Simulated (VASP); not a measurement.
MgO2, 6 atoms in the cell. Symmetry: I4/mcm, No. 140, tetragonal system. The conventional cell has a = 4.431 Å, b = 4.431 Å, c = 5.464 Å, α = 90.00°, β = 90.00°, γ = 90.00°. Mg (site symmetry 422) has 16 O at 2.23 to 3.11 Å and 6 Mg at 2.73 to 3.13 Å within 3.2 Å. O (site symmetry m2m) has 1 O at 1.50 Å within 2.0 Å. 

| Quantity | Value |
| --- | --- |
| Program | VASP 6.6.1 |
| Task | single point |
| Functional | PBE |
| Potentials or basis | VASP PAW PBE potentials, release 64 (Mg, O) |
| Cutoff | 600 eV |
| k mesh | 6 × 6 × 6 |
| Occupations | gaussian, width 0.01 eV |
| Spin | no spin polarisation |
| Dipole correction | no |
| Further INCAR settings | ALGO = Normal; EDIFF = 1e-06; NBANDS = 23 |

Potentials or basis: VASP PAW PBE potentials, release 64 (Mg, O).

The run is started by

```sh
$ cat potpaw_PBE.64/Mg/POTCAR potpaw_PBE.64/O/POTCAR > POTCAR
$ mpirun -np 1 vasp_std > vasp.out
```

Hardware: 1 thread of Intel Xeon 8481C, with other jobs on the host.

**Question.** Estimate the wall time of this run.

**Answer.** Run time: 43 s on 1 thread of Intel Xeon 8481C, with other jobs on the host, peak memory 0.22 GiB. Counts: scf iterations 12, k points 30.
